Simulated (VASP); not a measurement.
# Ir (Fm-3m) in VASP: single point with PBE

Aim: the single point of Ir with PBE.

Program: VASP 6.6.1. These are calculated values, not measurements. Logs are shortened: lines on timing, memory, paths and dates and some standing lists are left out, and cuts for length are marked.

## 1. The cell of the first run

It takes space group Fm-3m (No. 225, cubic). Conventional cell: a = 3.871 Å, b = 3.871 Å, c = 3.871 Å, α = 90.00°, β = 90.00°, γ = 90.00°. Ir (site symmetry m-3m) has 12 Ir at 2.74 Å within 3.6 Å.

## 2. Single point, PBE

The input, POSCAR:

```
Ir
1.0
    0.0000000000      1.9352838191      1.9352838191
    1.9352838191      0.0000000000      1.9352838191
    1.9352838191      1.9352838191      0.0000000000
Ir
1
Direct
    0.0000000000      0.0000000000      0.0000000000
```

The input, INCAR.step1:

```
ALGO     = Normal         # electronic algorithm
EDIFF    = 1E-6           # SCF threshold, eV
ENCUT    = 400            # plane-wave cutoff, eV
GGA      = PE             # functional
GGA_COMPAT= False        
ISIF     = 2              # what is computed and relaxed
ISMEAR   = 0              # smearing method
LASPH    = True           # aspherical terms in the spheres
LCHARG   = True           # write CHGCAR
LMAXMIX  = 4              # l up to which the mixer works
LORBIT   = 11             # projections on sites
LREAL    = False          # projectors in reciprocal space
LWAVE    = False          # write WAVECAR
NBANDS   = 10             # bands
NEDOS    = 2001           # points of the DOS
NELM     = 120            # most SCF steps
PREC     = Accurate       # precision mode
SIGMA    = 0.1            # smearing width, eV
```

The input, KPOINTS.step1:

```
k-points
0
Gamma
  18 18 18
```

The input, INCAR.step2:

```
ALGO     = Normal         # electronic algorithm
EDIFF    = 1E-6           # SCF threshold, eV
ENCUT    = 400            # plane-wave cutoff, eV
GGA      = PE             # functional
GGA_COMPAT= False        
ICHARG   = 11             # starting density
ISIF     = 2              # what is computed and relaxed
ISMEAR   = -5             # smearing method
LASPH    = True           # aspherical terms in the spheres
LCHARG   = False          # write CHGCAR
LMAXMIX  = 4              # l up to which the mixer works
LORBIT   = 11             # projections on sites
LREAL    = False          # projectors in reciprocal space
LWAVE    = False          # write WAVECAR
NBANDS   = 10             # bands
NEDOS    = 2001           # points of the DOS
NELM     = 120            # most SCF steps
PREC     = Accurate       # precision mode
SIGMA    = 0.1            # smearing width, eV
```

The input, KPOINTS.step2:

```
k-points
0
Gamma
  27 27 27
```

Potentials or basis: VASP PAW PBE potentials, release 64 (Ir).

Started as:

```bash
> cat potpaw_PBE.64/Ir/POTCAR > POTCAR
> cp INCAR.step1 INCAR
> cp KPOINTS.step1 KPOINTS
> mpirun -np 1 vasp_std > vasp.out
> cp INCAR.step2 INCAR
> cp KPOINTS.step2 KPOINTS
> mpirun -np 1 vasp_std > vasp.out
```

OUTCAR:

```text
EDIFF = 1E-6
   ENCUT = 400
   GGA = PE
   ICHARG = 11
   ISIF = 2
   ISMEAR = -5
   LASPH = True
   LORBIT = 11
   LREAL = False
   NELM = 120
   PREC = Accurate

 ion  position               nearest neighbor table
   1  0.000  0.000  0.000-

  LATTYP: Found a face centered cubic cell.
 ALAT       =     3.8705676382

  Lattice vectors:

 A1 = (   0.0000000000,   1.9352838191,   1.9352838191)
 A2 = (   1.9352838191,   0.0000000000,   1.9352838191)
 A3 = (   1.9352838191,   1.9352838191,   0.0000000000)

Analysis of symmetry for initial positions (statically):
=====================================================================
 Subroutine PRICEL returns:
 Original cell was already a primitive cell.

 Routine SETGRP: Setting up the symmetry group for a
 face centered cubic supercell.

 Subroutine GETGRP returns: Found 48 space group operations
 (whereof 48 operations were pure point group operations)
 out of a pool of 48 trial point group operations.

The static configuration has the point symmetry O_h .

Analysis of symmetry for dynamics (positions and initial velocities):
=====================================================================
 Subroutine PRICEL returns:
 Original cell was already a primitive cell.

 Routine SETGRP: Setting up the symmetry group for a
 face centered cubic supercell.

 Subroutine GETGRP returns: Found 48 space group operations
 (whereof 48 operations were pure point group operations)
 out of a pool of 48 trial point group operations.

The dynamic configuration has the point symmetry O_h .

 Subroutine INISYM returns: Found 48 space group operations
 (whereof 48 operations are pure point group operations),
 and found     1 'primitive' translations

----------------------------------------------------------------------------------------

                                     Primitive cell

  volume of cell :      14.4965

  direct lattice vectors                    reciprocal lattice vectors
     0.000000000  1.935283819  1.935283819    -0.258360037  0.258360037  0.258360037
     1.935283819  0.000000000  1.935283819     0.258360037 -0.258360037  0.258360037
     1.935283819  1.935283819  0.000000000     0.258360037  0.258360037 -0.258360037

  length of vectors
     2.736904624  2.736904624  2.736904624     0.447492712  0.447492712  0.447492712

  position of ions in fractional coordinates (direct lattice)
     0.000000000  0.000000000  0.000000000

  ion indices of the primitive-cell ions
   primitive index   ion index
                 1           1

----------------------------------------------------------------------------------------

[... 84 lines left out ...]
   EMIN   =  10.00;   EMAX   =-10.00  energy-range for DOS
   EFERMI =   0.00;   METHOD = LEGACY
   ISMEAR =    -5;   SIGMA  =   0.10  broadening in eV -4-tet -1-fermi 0-gaus
   EFERMI_NEDOS =   21; number of points for ismear=-14 and -15
   IALGO  =     38    algorithm
   IMIX   =      4    mixing-type and parameters
     AMIX     =   0.40;   BMIX     =  1.00
     AMIX_MAG =   1.60;   BMIX_MAG =  1.00
  volume/ion in A,a.u.               =      14.50        97.83
  Fermi-wavevector in a.u.,A,eV,Ry     =   1.396586  2.639165 26.537515  1.950452
  Thomas-Fermi vector in A             =   2.519926
   LORBIT       =     11    0 simple, 1 ext, 2 COOP (PROOUT), +10 PAW based schemes
   GGA     = PE    functional components
   LHFCALC =     F    Hartree Fock is set to
   AEXX    =    0.0000 exact exchange contribution
   IVDW    =     0    specifies the selected vdW correction
   LEPSILON=     F    determine dielectric tensor
   LRPA    =     F    only Hartree local field effects (RPA)
 non-spin polarized calculation
 Fermi weights with tetrahedron method with Bloechl corrections
  energy-cutoff  :      400.00
  volume of cell :       14.50
 maximum number of plane-waves:       276
 NGX is ok and might be reduce to    18

 number of electron       8.9999998 magnetization

 Free energy of the ion-electron system (eV)
  ---------------------------------------------------
  ext. energy  EPLUGINS =         0.00000000
  ---------------------------------------------------
  free energy    TOTEN  =        -8.84923591 eV

  energy without entropy =       -8.84923591  energy(sigma->0) =       -8.84923591

 E-fermi :   9.9737     XC(G=0): -13.8435

 val. band max:        9.9922492123   @ k =  -0.4815   0.4444   0.0000
 cond. band min:       9.9538466637   @ k =   0.4815   0.3333   0.1111
 fundamental gap:     -0.0384025486
 Fermi energy:         9.9737228843

 k-point     1 :       0.0000    0.0000    0.0000
  band No.  band energies     occupation
      1      -0.8704      2.00000
      2       6.2444      2.00000
      3       6.2444      2.00000
      4       6.2444      2.00000
      5       8.8305      2.00000
      6       8.8305      2.00000
      7      24.3584      0.00000
      8      29.8000      0.00000
      9      29.8000      0.00000
     10      29.8000      0.00000
[... 287 lines left out ...]
 k-point    24 :       0.3704    0.0370    0.0000
  band No.  band energies     occupation
      1       2.1222      2.00000
      2       6.3307      2.00000
      3       6.4413      2.00000
      4       6.9329      2.00000
      5       9.9405      1.37387
      6      10.2110     -0.02698
      7      20.2675      0.00000
      8      25.0927      0.00000
      9      30.9677      0.00000
     10      31.8695      0.00000

 [... further k-points ...]

------------------------ aborting loop because EDIFF is reached ----------------------------------------

  FORCE on cell =-STRESS in cart. coord.  units (eV):
  Direction    XX          YY          ZZ          XY          YZ          ZX
  --------------------------------------------------------------------------------------
  -------------------------------------------------------------------------------------
  Total        0.0301569      0.0301569      0.0301569      0.0000000      0.0000000      0.0000000
  in kB        3.3329824      3.3329824      3.3329824      0.0000000      0.0000000      0.0000000
  external PRESSURE =       3.3329824 kB  Pullay stress =       0.0000000 kB

 VOLUME and BASIS-vectors are now :
 -----------------------------------------------------------------------------
  energy-cutoff  :      400.00
  volume of cell :       14.50
      direct lattice vectors                 reciprocal lattice vectors
     0.000000000  1.935283819  1.935283819    -0.258360037  0.258360037  0.258360037
     1.935283819  0.000000000  1.935283819     0.258360037 -0.258360037  0.258360037
     1.935283819  1.935283819  0.000000000     0.258360037  0.258360037 -0.258360037

 POSITION                                       TOTAL-FORCE (eV/Angst)
 -----------------------------------------------------------------------------------
      0.00000      0.00000      0.00000         0.000000      0.000000      0.000000
 -----------------------------------------------------------------------------------
    total drift:                               -0.000000      0.000000     -0.000000

  FREE ENERGIE OF THE ION-ELECTRON SYSTEM (eV)
  ---------------------------------------------------
  free  energy   TOTEN  =        -8.8492359130 eV

  energy  without entropy=       -8.8492359130  energy(sigma->0) =       -8.84923591

 total charge

# of ion       s       p       d       tot
------------------------------------------
    1        0.661   0.709   6.944   8.314
```

OUTCAR.step1:

```text
EDIFF = 1E-6
   ENCUT = 400
   GGA = PE
   ISIF = 2
   ISMEAR = 0
   LASPH = True
   LORBIT = 11
   LREAL = False
   NELM = 120
[... 529 lines left out ...]
      0.00000      0.00000      0.00000         0.000000      0.000000      0.000000
 -----------------------------------------------------------------------------------
    total drift:                               -0.000000     -0.000000     -0.000000

  FREE ENERGIE OF THE ION-ELECTRON SYSTEM (eV)
  ---------------------------------------------------
  free  energy   TOTEN  =        -8.8535195673 eV

  energy  without entropy=       -8.8481585638  energy(sigma->0) =       -8.85083907

 total charge

# of ion       s       p       d       tot
------------------------------------------
    1        0.660   0.708   6.946   8.314
```

OSZICAR.step1:

```text
N       E                     dE             d eps       ncg     rms          rms(c)
DAV:   1     0.370608669121E+02    0.37061E+02   -0.36920E+03  4108   0.645E+02
DAV:   2    -0.870806276733E+01   -0.45769E+02   -0.42690E+02  4016   0.172E+02
DAV:   3    -0.941229659696E+01   -0.70423E+00   -0.70192E+00  4588   0.256E+01
DAV:   4    -0.941836854785E+01   -0.60720E-02   -0.60709E-02  4412   0.226E+00
DAV:   5    -0.941848769282E+01   -0.11914E-03   -0.11914E-03  4506   0.298E-01    0.142E+01
DAV:   6    -0.894388673732E+01    0.47460E+00   -0.86212E-01  4324   0.112E+01    0.579E+00
DAV:   7    -0.885964231535E+01    0.84244E-01   -0.25914E-01  4618   0.562E+00    0.156E+00
DAV:   8    -0.885413190936E+01    0.55104E-02   -0.30585E-03  4236   0.645E-01    0.446E-01
DAV:   9    -0.885351271495E+01    0.61919E-03   -0.61830E-04  4602   0.334E-01    0.137E-02
DAV:  10    -0.885351915947E+01   -0.64445E-05   -0.51247E-06  4744   0.183E-02    0.569E-03
DAV:  11    -0.885351956734E+01   -0.40787E-06   -0.16868E-07  2332   0.347E-03
   1 F= -.88535196E+01 E0= -.88508391E+01  d E =-.536100E-02
```

It took 49 s on 1 thread of Intel Xeon 8481C, shared host; peak memory 0.17 GiB.

Results:

| Property | Result |
| --- | --- |
| Valence electrons inside the program's atomic spheres | Ir 8.31 |

Levels at points of the mesh, in eV from the Fermi level:
| k point | band 1 | band 2 | band 3 | band 4 | band 5 | band 6 | band 7 | band 8 | band 9 |
| --- | --- | --- | --- | --- | --- | --- | --- | --- | --- |
| (0.00, 0.00, 0.00) | -10.84 | -3.73 | -3.73 | -3.73 | -1.14 | -1.14 | 14.38 | 19.83 | 19.83 |

Caveat: spin-orbit coupling is left out, which moves the levels of the heavy elements.
